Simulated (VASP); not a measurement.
Crystal: TaWC2.

```xyz
4
Lattice="1.5719 0.9075 5.1016 -1.5719 0.9075 5.1016 0.0000 -1.8150 5.1016" Properties=species:S:1:pos:R:3 pbc="T T T"
W     0.0000    0.0000    0.0000
Ta    0.0000    0.0000    7.6524
C     0.0000    0.0000    3.8405
C     0.0000    0.0000   11.4644
```

Base run:

- Program: VASP 6.6.1
- Functional: LDA
- Potentials or basis: VASP PAW LDA potentials, release 64 (W_sv, Ta_sv_GW, C)
- Cutoff: 700 eV
- k mesh: 10 × 10 × 10
- Occupations: fermi-dirac, width 0.05 eV
- Spin: no spin polarisation
- Hubbard terms: Ta d U = 6.0 eV, W d U = 6.0 eV

Its results: band gap on the k mesh zero (an odd number of electrons rules out a gap without spin polarisation); pressure -0.5 GPa; largest force 0.047 eV/Å.

The run is repeated on the same cell with these changes: hubbard terms from Ta d U = 6.0 eV, W d U = 6.0 eV to Ta d U = 3.0 eV, W d U = 3.0 eV. What comes out?

Band gap on the k mesh zero (an odd number of electrons rules out a gap without spin polarisation); pressure -8.2 GPa; largest force 0.070 eV/Å.

Caveats: spin-orbit coupling is left out, which moves the levels of the heavy elements; an odd number of electrons without spin polarisation forces a metal; a magnetic or distorted state may lie lower; U without spin polarisation on a metal has little footing; the U is typed as a test and isn't derived for this compound; the cell stands under tension (at least some runs).

Of two timed runs behind this (LDA+U single point; inputs of 4 atoms), the shorter took 5.9 min of wall time and the longer 14 min, on one MPI rank of AMD EPYC 7R43 (Zen 3) or Intel Xeon Platinum 8488C (Sapphire Rapids). Launch command: `mpirun -np 1 vasp_std > vasp.out`. The hosts were shared with other jobs.
